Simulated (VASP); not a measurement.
# Hf (Im-3m) in VASP: notebook

Runs on Hf. Level: PBEsol. Tasks: single point.

Program: VASP 6.6.1. These are calculated values, not measurements. Logs are shortened: lines on timing, memory, paths and dates and some standing lists are left out, and cuts for length are marked.

### Step 1. The cell of the first run

It takes space group Im-3m (No. 229, cubic). The conventional cell has a = 3.185 Å, b = 3.185 Å, c = 3.185 Å, α = 90.00°, β = 90.00°, γ = 90.00°. Within 3.6 Å of Hf (site symmetry m-3m) lie 14 Hf at 2.76 to 3.19 Å.

This isn't the form of Hf at room conditions, which is hcp.

### Step 2. Single point, PBEsol (16.16 Å³/atom)

Input file INCAR:

```
PREC     = Accurate       # precision mode
ENCUT    = 500            # plane-wave cutoff, eV
EDIFF    = 1E-6           # SCF threshold, eV
ISMEAR   = 0              # smearing method
SIGMA    = 0.05           # smearing width, eV
LREAL    = F              # projectors in reciprocal space
LASPH    = T              # aspherical terms in the spheres
NELM     = 120            # most SCF steps
ALGO     = Normal         # electronic algorithm
ISIF     = 2              # what is computed and relaxed
LWAVE    = F              # write WAVECAR
LCHARG   = F              # write CHGCAR
GGA      = PS             # functional
NBANDS   = 11             # bands
GGA_COMPAT= F
```

Input file KPOINTS:

```
Automatic mesh
0
Gamma
  20 20 20
```

Input file POSCAR:

```
Hf
1.0
   -1.5927308291      1.5927308291      1.5927308291
    1.5927308291     -1.5927308291      1.5927308291
    1.5927308291      1.5927308291     -1.5927308291
Hf
1
Direct
    0.0000000000      0.0000000000      0.0000000000
```

Potentials or basis: VASP PAW PBE potentials, release 64 (Hf_pv).

Command:

```sh
$ cat potpaw_PBE.64/Hf_pv/POTCAR > POTCAR
$ mpirun -np 1 vasp_std > vasp.out
```

OUTCAR:

```text
PREC = Accurate
   ENCUT = 500
   EDIFF = 1E-6
   ISMEAR = 0
   LREAL = F
   LASPH = T
   NELM = 120
   ISIF = 2
   GGA = PS

 ion  position               nearest neighbor table
   1  0.000  0.000  0.000-

  LATTYP: Found a body centered cubic cell.
 ALAT       =     3.1854616582

  Lattice vectors:

 A1 = (  -1.5927308291,   1.5927308291,   1.5927308291)
 A2 = (   1.5927308291,  -1.5927308291,   1.5927308291)
 A3 = (   1.5927308291,   1.5927308291,  -1.5927308291)

Analysis of symmetry for initial positions (statically):
=====================================================================
 Subroutine PRICEL returns:
 Original cell was already a primitive cell.

 Routine SETGRP: Setting up the symmetry group for a
 body centered cubic supercell.

 Subroutine GETGRP returns: Found 48 space group operations
 (whereof 48 operations were pure point group operations)
 out of a pool of 48 trial point group operations.

The static configuration has the point symmetry O_h .

Analysis of symmetry for dynamics (positions and initial velocities):
=====================================================================
 Subroutine PRICEL returns:
 Original cell was already a primitive cell.

 Routine SETGRP: Setting up the symmetry group for a
 body centered cubic supercell.

 Subroutine GETGRP returns: Found 48 space group operations
 (whereof 48 operations were pure point group operations)
 out of a pool of 48 trial point group operations.

The dynamic configuration has the point symmetry O_h .

 Subroutine INISYM returns: Found 48 space group operations
 (whereof 48 operations are pure point group operations),
 and found     1 'primitive' translations

----------------------------------------------------------------------------------------

                                     Primitive cell

  volume of cell :      16.1617

  direct lattice vectors                    reciprocal lattice vectors
    -1.592730829  1.592730829  1.592730829     0.000000000  0.313926240  0.313926240
     1.592730829 -1.592730829  1.592730829     0.313926240  0.000000000  0.313926240
     1.592730829  1.592730829 -1.592730829     0.313926240  0.313926240  0.000000000

  length of vectors
     2.758690719  2.758690719  2.758690719     0.443958746  0.443958746  0.443958746

  position of ions in fractional coordinates (direct lattice)
     0.000000000  0.000000000  0.000000000

  ion indices of the primitive-cell ions
   primitive index   ion index
                 1           1

----------------------------------------------------------------------------------------

 KPOINTS: Automatic mesh

Automatic generation of k-mesh.
 Grid dimensions read from file:
 generate k-points for:   20   20   20

 Generating k-lattice:

  Cartesian coordinates                     Fractional coordinates (reciprocal lattice)
     0.000000000  0.015696312  0.015696312     0.050000000  0.000000000  0.000000000
     0.015696312  0.000000000  0.015696312     0.000000000  0.050000000  0.000000000
     0.015696312  0.015696312  0.000000000     0.000000000  0.000000000  0.050000000

  Length of vectors
     0.022197937  0.022197937  0.022197937

  Shift w.r.t. Gamma in fractional coordinates (k-lattice)
     0.000000000  0.000000000  0.000000000

 Subroutine IBZKPT returns following result:
 ===========================================

 Found    256 irreducible k-points:

 Following reciprocal coordinates:
            Coordinates               Weight
  0.000000  0.000000  0.000000      1.000000
  0.050000  0.000000  0.000000     12.000000
  0.100000  0.000000  0.000000     12.000000
  0.150000  0.000000  0.000000     12.000000
  0.200000  0.000000  0.000000     12.000000
  0.250000  0.000000  0.000000     12.000000
[... 16 lines left out ...]
  0.200000  0.100000  0.000000     48.000000
  0.250000  0.100000  0.000000     48.000000
 [... further k-points ...]
   k-points           NKPTS =    256   k-points in BZ     NKDIM =    256   number of bands    NBANDS=     11
   number of dos      NEDOS =    301   number of ions     NIONS =      1
   total plane-waves  NPLWV =   8000
   dimension x,y,z NGX =    20 NGY =   20 NGZ =   20
   dimension x,y,z NGXF=    40 NGYF=   40 NGZF=   40
   ions per type =               1
   NGX,Y,Z   is equivalent  to a cutoff of  12.05, 12.05, 12.05 a.u.
   NGXF,Y,Z  is equivalent  to a cutoff of  24.11, 24.11, 24.11 a.u.
 SYSTEM =  unknown system
   PREC   = accura    normal or accurate (medium, high low for compatibility)
   ISTART =      0    job   : 0-new  1-cont  2-samecut
   ICHARG =      2    charge: 1-file 2-atom 10-const
   ISPIN  =      1    spin polarized calculation?
   LNONCOLLINEAR =      F non collinear calculations
   LSORBIT =      F    spin-orbit coupling
   LASPH  =      T    aspherical Exc in radial PAW
   ENCUT  =  500.0 eV  36.75 Ry    6.06 a.u.   5.03  5.03  5.03*2*pi/ulx,y,z
   NELM   =    120;   NELMIN=  2; NELMDL= -5     # of ELM steps
   EDIFF  = 0.1E-05   stopping-criterion for ELM
   LREAL  =      F    real-space projection
   EDIFFG = 0.1E-04   stopping-criterion for IOM
   NSW    =      0    number of steps for IOM
   IBRION =     -1    ionic relax: 0-MD 1-quasi-New 2-CG
   NFREE  =      0    steps in history (QN), initial steepest desc. (CG)
   ISIF   =      2    stress and relaxation
   ISYM   =      2    0-nonsym 1-usesym 2-fastsym
   POTIM  = 0.5000    time-step for ionic-motion
   TEBEG  =    0.0;   TEEND  =   0.0 temperature during run
   PSTRESS=    0.0 pullay stress
   NELECT =      10.0000    total number of electrons
   NUPDOWN=      -1.0000    fix difference up-down
   EMIN   =  10.00;   EMAX   =-10.00  energy-range for DOS
   EFERMI =   0.00;   METHOD = LEGACY
   ISMEAR =     0;   SIGMA  =   0.05  broadening in eV -4-tet -1-fermi 0-gaus
   EFERMI_NEDOS =   21; number of points for ismear=-14 and -15
   IALGO  =     38    algorithm
   IMIX   =      4    mixing-type and parameters
     AMIX     =   0.40;   BMIX     =  1.00
     AMIX_MAG =   1.60;   BMIX_MAG =  1.00
  volume/ion in A,a.u.               =      16.16       109.06
  Fermi-wavevector in a.u.,A,eV,Ry     =   1.395016  2.636198 26.477876  1.946069
  Thomas-Fermi vector in A             =   2.518509
   LORBIT       =      0    0 simple, 1 ext, 2 COOP (PROOUT), +10 PAW based schemes
   GGA     = PS    functional components
   LHFCALC =     F    Hartree Fock is set to
   AEXX    =    0.0000 exact exchange contribution
   IVDW    =     0    specifies the selected vdW correction
   LEPSILON=     F    determine dielectric tensor
   LRPA    =     F    only Hartree local field effects (RPA)
 non-spin polarized calculation
 Gauss-broadening in eV      SIGMA  =   0.05
  energy-cutoff  :      500.00
  volume of cell :       16.16
 maximum number of plane-waves:       421
   NGX =  9   NGY =  9   NGZ =  9

 number of electron      10.0000000 magnetization

 number of electron       9.9999997 magnetization

 Free energy of the ion-electron system (eV)
  ---------------------------------------------------
  ext. energy  EPLUGINS =         0.00000000
  ---------------------------------------------------
  free energy    TOTEN  =        -9.74925243 eV

  energy without entropy =       -9.74773926  energy(sigma->0) =       -9.74849584

 E-fermi :   6.8174     XC(G=0): -12.9686

 val. band max:        6.8155147725   @ k =   0.2500   0.2000   0.1000
 cond. band min:       6.8374425854   @ k =   0.2000   0.1500   0.0000
 fundamental gap:      0.0219278129
 Fermi energy:         6.8173765518

 k-point     1 :       0.0000    0.0000    0.0000
  band No.  band energies     occupation
      1     -21.6716      2.00000
      2     -21.6716      2.00000
      3     -21.6716      2.00000
      4      -1.0815      2.00000
      5       8.4991      0.00000
      6       8.4991      0.00000
      7       8.4991      0.00000
      8      12.3400      0.00000
      9      12.3400      0.00000
     10      21.8137      0.00000
     11      21.8137      0.00000

 k-point     2 :       0.0500    0.0000    0.0000
  band No.  band energies     occupation
      1     -21.7367      2.00000
      2     -21.6899      2.00000
      3     -21.6724      2.00000
      4      -0.9383      2.00000
      5       8.3954      0.00000
      6       8.4653      0.00000
      7       8.6377      0.00000
      8      12.1451      0.00000
      9      12.3318      0.00000
     10      21.1620      0.00000
     11      21.9620      0.00000

 k-point     3 :       0.1000    0.0000    0.0000
  band No.  band energies     occupation
      1     -21.9218      2.00000
      2     -21.7422      2.00000
      3     -21.6747      2.00000
      4      -0.5264      2.00000
      5       8.1096      0.00000
      6       8.3299      0.00000
      7       9.0500      0.00000
      8      11.7449      0.00000
      9      12.3183      0.00000
     10      21.1613      0.00000
     11      22.3694      0.00000

 k-point     4 :       0.1500    0.0000    0.0000
  band No.  band energies     occupation
      1     -22.2005      2.00000
      2     -21.8228      2.00000
      3     -21.6783      2.00000
      4       0.1005      2.00000
      5       7.7020      0.00000
      6       8.0378      0.00000
      7       9.7253      0.00000
      8      11.4686      0.00000
      9      12.3269      0.00000
     10      21.1603      0.00000
     11      22.9027      0.00000
[... 239 lines left out ...]
 k-point    22 :       0.1500    0.1000    0.0000
  band No.  band energies     occupation
      1     -22.6408      2.00000
      2     -21.9244      2.00000
      3     -21.7518      2.00000
      4       1.1922      2.00000
      5       7.1829      0.00000
      6       7.3106      0.00000
      7      11.0209      0.00000
      8      11.1976      0.00000
      9      12.8492      0.00000
     10      21.1576      0.00000
     11      23.6315      0.00000

 k-point    23 :       0.2000    0.1000    0.0000
  band No.  band energies     occupation
      1     -22.9518      2.00000
      2     -22.0468      2.00000
      3     -21.7634      2.00000
      4       1.9287      2.00000
      5       6.7302      1.98635
      6       7.0465      0.00000
      7      11.1815      0.00000
      8      12.3551      0.00000
      9      13.0905      0.00000
     10      21.1538      0.00000
     11      23.3598      0.00000

 k-point    24 :       0.2500    0.1000    0.0000
  band No.  band energies     occupation
      1     -23.2486      2.00000
      2     -22.1716      2.00000
      3     -21.7723      2.00000
      4       2.4880      2.00000
      5       6.3493      2.00000
      6       7.0579      0.00000
      7      11.5050      0.00000
      8      13.3178      0.00000
      9      13.6811      0.00000
     10      21.1454      0.00000
     11      22.3578      0.00000

 [... further k-points ...]

------------------------ aborting loop because EDIFF is reached ----------------------------------------

  FORCE on cell =-STRESS in cart. coord.  units (eV):
  Direction    XX          YY          ZZ          XY          YZ          ZX
  --------------------------------------------------------------------------------------
  -------------------------------------------------------------------------------------
  Total        4.5599546      4.5599546      4.5599546      0.0000000     -0.0000000     -0.0000000
  in kB      452.0473760    452.0473760    452.0473760      0.0000000     -0.0000000     -0.0000000
  external PRESSURE =     452.0473760 kB  Pullay stress =       0.0000000 kB

 VOLUME and BASIS-vectors are now :
 -----------------------------------------------------------------------------
  energy-cutoff  :      500.00
  volume of cell :       16.16
      direct lattice vectors                 reciprocal lattice vectors
    -1.592730829  1.592730829  1.592730829     0.000000000  0.313926240  0.313926240
     1.592730829 -1.592730829  1.592730829     0.313926240  0.000000000  0.313926240
     1.592730829  1.592730829 -1.592730829     0.313926240  0.313926240  0.000000000

 POSITION                                       TOTAL-FORCE (eV/Angst)
 -----------------------------------------------------------------------------------
      0.00000      0.00000      0.00000         0.000000      0.000000      0.000000
 -----------------------------------------------------------------------------------
    total drift:                                0.000000     -0.000000      0.000000

  FREE ENERGIE OF THE ION-ELECTRON SYSTEM (eV)
  ---------------------------------------------------
  free  energy   TOTEN  =        -9.7492524313 eV

  energy  without entropy=       -9.7477392564  energy(sigma->0) =       -9.74849584
```

Run time: 25 s. Hardware: 1 thread of Intel Xeon 8481C, shared host; peak memory 0.16 GiB.

What came out:

* Free energy: -9.7493 eV
* Pressure: 45.2 GPa
* Band gap on the k mesh: zero (bands 5 and 6 overlap by 2.63 eV)

Caveat: the cell stands under pressure; the PAW data sets were made with another functional, which shifts forces and pressure a little; spin-orbit coupling is left out, which moves the levels of the heavy elements.

### Step 3. Single point, PBEsol (15.31 Å³/atom)

This run uses another cell than the first one, of 15.31 Å³/atom.

Input file INCAR:

```
PREC = Accurate ; ENCUT = 500
EDIFF = 1E-6 ; ISMEAR = 0
SIGMA = 0.05 ; LREAL = F
LASPH = T ; NELM = 120
ALGO = Normal ; ISIF = 2
LWAVE = F ; LCHARG = F
GGA = PS ; NBANDS = 11
GGA_COMPAT = F
```

Input file KPOINTS:

```
regular mesh
0
Gamma
  20 20 20
```

Input file POSCAR:

```
Hf
1.0
   -1.5642831039      1.5642831039      1.5642831039
    1.5642831039     -1.5642831039      1.5642831039
    1.5642831039      1.5642831039     -1.5642831039
Hf
1
Direct
    0.0000000000      0.0000000000      0.0000000000
```

Potentials or basis: VASP PAW PBE potentials, release 64 (Hf_pv).

Command:

```sh
$ cat potpaw_PBE.64/Hf_pv/POTCAR > POTCAR
$ mpirun -np 1 vasp_std > vasp.out
```

It took 18 s on 1 thread of Intel Xeon 8481C, shared host; peak memory 0.16 GiB.

The run converged. Its results:

* Free energy: -9.4751 eV
* Pressure: 58.7 GPa
* Band gap on the k mesh: zero (bands 5 and 6 overlap by 2.73 eV)

Levels at points of the mesh, in eV from the Fermi level:
```tsv
k point	band 2	band 3	band 4	band 5	band 6	band 7	band 8	band 9
(0.00, 0.00, 0.00)	-28.31	-28.31	-8.02	1.65	1.65	1.65	5.68	5.68
(0.50, 0.00, 0.00)	-29.12	-28.36	-4.83	-1.50	3.47	5.88	7.30	11.58
(0.50, 0.50, 0.50)	-30.07	-30.07	-4.71	-4.71	10.06	10.06	10.06	11.14
```

Caveat: the cell stands under pressure; the PAW data sets were made with another functional, which shifts forces and pressure a little; spin-orbit coupling is left out, which moves the levels of the heavy elements.

### Step 4. Single point, PBEsol (14.46 Å³/atom)

This run uses another cell than the first one, of 14.46 Å³/atom.

Input file INCAR:

```
ALGO     = Normal         # electronic algorithm
EDIFF    = 1E-6           # SCF threshold, eV
ENCUT    = 500            # plane-wave cutoff, eV
GGA      = PS             # functional
GGA_COMPAT= False        
ISIF     = 2              # what is computed and relaxed
ISMEAR   = 0              # smearing method
LASPH    = True           # aspherical terms in the spheres
LCHARG   = False          # write CHGCAR
LREAL    = False          # projectors in reciprocal space
LWAVE    = False          # write WAVECAR
NBANDS   = 11             # bands
NELM     = 120            # most SCF steps
PREC     = Accurate       # precision mode
SIGMA    = 0.05           # smearing width, eV
```

Input file KPOINTS:

```
k-points
0
Gamma
  20 20 20
```

Input file POSCAR:

```
Hf
1.0
   -1.5347612537      1.5347612537      1.5347612537
    1.5347612537     -1.5347612537      1.5347612537
    1.5347612537      1.5347612537     -1.5347612537
Hf
1
Direct
    0.0000000000      0.0000000000      0.0000000000
```

Command:

```sh
$ cat potpaw_PBE.64/Hf_pv/POTCAR > POTCAR
$ mpirun -np 1 vasp_std > vasp.out
```

Wall time 19 s (1 thread of Intel Xeon 8481C, shared host); peak memory 0.16 GiB.

Results (log left out):

```yaml
Free_energy: -9.1176 eV
Pressure: 76.8 GPa
Band_gap_on_the_k_mesh: zero (bands 5 and 6 overlap by 2.83 eV)
```

Levels at points of the mesh, in eV from the Fermi level:
| k point | band 3 | band 4 | band 5 | band 6 | band 7 | band 8 |
| --- | --- | --- | --- | --- | --- | --- |
| (0.00, 0.00, 0.00) | -28.08 | -8.07 | 1.65 | 1.65 | 1.65 | 5.90 |
| (0.50, 0.00, 0.00) | -28.13 | -5.08 | -1.70 | 4.06 | 6.20 | 7.68 |
| (0.50, 0.50, 0.50) | -30.12 | -5.12 | -5.12 | 10.65 | 10.65 | 10.65 |

Caveat: the cell stands under pressure; the PAW data sets were made with another functional, which shifts forces and pressure a little; spin-orbit coupling is left out, which moves the levels of the heavy elements.

### Step 5. The runs side by side

| cell | gap on the mesh (eV) | pressure (GPa) |
| --- | --- | --- |
| a = 2.759 Å, angles 109.5°, 1 atom | none | 45.2 |
| a = 2.709 Å, angles 109.5°, 1 atom | none | 58.7 |
| a = 2.658 Å, angles 109.5°, 1 atom | none | 76.8 |

Alike in all rows: task single point; level PBEsol; potentials or basis VASP PAW PBE potentials, release 64 (Hf_pv); no spin polarisation; k mesh 20 × 20 × 20; cutoff (eV) 500; smearing gaussian 0.05 eV.

Caveats: the cell stands under pressure; the PAW data sets were made with another functional, which shifts forces and pressure a little; spin-orbit coupling is left out, which moves the levels of the heavy elements.

Absolute energies hang on the potentials; compare differences alone.

The gap in the log of VASP goes by the Fermi energy; the results here count the filled bands.